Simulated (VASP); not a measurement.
Input of a VASP 6.6.1 run:

File INCAR:

```
ALGO     = Normal         # electronic algorithm
EDIFF    = 1E-7           # SCF threshold, eV
ENCUT    = 520            # plane-wave cutoff, eV
GGA      = PE             # functional
ISIF     = 2              # what is computed and relaxed
ISMEAR   = 0              # smearing method
IVDW     = 12             # dispersion correction
LASPH    = True           # aspherical terms in the spheres
LCHARG   = False          # write CHGCAR
LREAL    = False          # projectors in reciprocal space
LWAVE    = False          # write WAVECAR
NBANDS   = 20             # bands
NELM     = 100            # most SCF steps
PREC     = Accurate       # precision mode
SIGMA    = 0.05           # smearing width, eV
```

The input KPOINTS:

```
k-points
0
Gamma
  12 12 12
```

Contents of POSCAR:

```
WS2
1.0
    1.5944000000      0.9205272692      6.0395756060
   -1.5944000000      0.9205272692      6.0395756060
    0.0000000000     -1.8410545384      6.0395756060
W S
1 2
Direct
    0.9993440419      0.9993440419      0.9993440419
    0.7527816504      0.7527816504      0.7527816504
    0.5791743077      0.5791743077      0.5791743077
```

Potentials or basis: VASP PAW PBE potentials, release 64 (W_sv, S).

Launch:

```console
$ cat potpaw_PBE.64/W_sv/POTCAR potpaw_PBE.64/S/POTCAR > POTCAR
$ mpirun -np 1 vasp_std > vasp.out
```

Question: Estimate the pressure.

Answer: -3.2 GPa.

Question: Estimate the band gap on the k mesh.

Answer: 0.93 eV (least direct gap 1.81 eV).

Stress tensor (GPa, compression positive):
```
-3.67  0.00  0.00
 0.00 -3.67  0.00
 0.00  0.00 -2.15
```

Caveat: the cell stands under tension; spin-orbit coupling is left out, which moves the levels of the heavy elements. As with any semilocal functional, this PBE gap is likely too small.

Time and hardware: a run of the PBE+D3(BJ) single point behind this (3 atoms in its input) needed 5 min of wall time on one MPI rank of AMD EPYC 9R45 (Zen 5). The host was shared with other jobs.
